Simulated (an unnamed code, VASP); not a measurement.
# Two plane-wave programs on Ti

INCAR

```
  PREC = Accurate
  ENCUT = 520
  EDIFF = 1E-6
  ISMEAR = 0
  SIGMA = 0.15
  LREAL = False
  LASPH = True
  NELM = 80
  ALGO = Fast
  ISIF = 2
  LWAVE = False
  LCHARG = True
  GGA = PS
  LELF = True
  LVHAR = True
  NBANDS = 19
```

File KPOINTS:

```
Automatic mesh
0
Gamma
  18 18 10
```

File POSCAR:

```
Ti
1.0
    3.0679977748      0.0000000000      0.0000000000
   -1.5339988874      2.6569640117      0.0000000000
    0.0000000000      0.0000000000      4.4985600000
Ti
2
Direct
    0.3333333333      0.6666666667      0.2500000000
    0.6666666667      0.3333333333      0.7500000000
```

Input for the unnamed code:

```yaml
crystal:
  lattice:
    - [3.0679977748, 0.0, 0.0]
    - [-1.5339988874, 2.6569640117, 0.0]
    - [0.0, 0.0, 4.49856]
  atoms:
    - { symbol: Ti, position: [0.3333333333, 0.6666666667, 0.25] }
    - { symbol: Ti, position: [0.6666666667, 0.3333333333, 0.75] }
basis:
  ecutwfc: 420
kpoints:
  mp_grid: { grid: [18, 18, 10] }
hamiltonian:
  xc: pbesol
scf:
  occupations: { method: gaussian, width: 0.15 }
output:
  forces: true
  stress: true
  eigenvalues: true
  write_density: true
  write_potential: true
  elf: true
  volumetric_format: npy
```

Change from the starting cell: strain +0.040 along x and y, -0.040 along z, atoms carried along.

Alike in both runs: task single point; functional PBEsol; k mesh 18 × 18 × 10; occupations gaussian, width 0.15 eV; no spin polarisation.

|  | VASP | unnamed code |
| --- | --- | --- |
| version | VASP 6.6.1 | unnamed code |
| potentials or method | VASP PAW PBE potentials, release 64 (Ti_sv) | scalar-relativistic, plane waves, PAW |
| plane-wave cutoff (eV) | 520 | 420 |
| valence electrons in the cell | 24 | 24 |

|  | VASP | unnamed code | unnamed code less VASP |
| --- | --- | --- | --- |
| gap on the k mesh at the Fermi level (eV) | none | none | - |
| pressure (GPa) | -9.2 | -9.0 | +0.24 |
| traceless stress, the component that is largest in VASP (GPa) | 4.47 | 4.51 | +0.035 |

VASP's potentials were made for PBE, not for PBEsol. A gap of «none» marks a metal or a gap that the smearing closes. With one functional, cell and mesh, what is left measures potentials, basis and numerics.

Run times:

|  | unnamed code | VASP |
| --- | --- | --- |
| wall time | 16 s | not given |
| run on | 1 thread | 1 core |
| processor | Intel Xeon at 2.5 GHz (Skylake/Cascade Lake) | AMD EPYC 9R45 (Zen 5) |
| launch command | `dft run input.yaml --threads 1 --pin off --max-ram 2560MiB --backend cpu --events-out ev --progress --plain --runs-dir out` | `mpirun -np 1 vasp_std > vasp.out` |

Each run was timed once on a host shared with other jobs, which can slow it. A run may also have computed things that aren't shown. The unnamed code was a development build. These times show the scale of the cost.
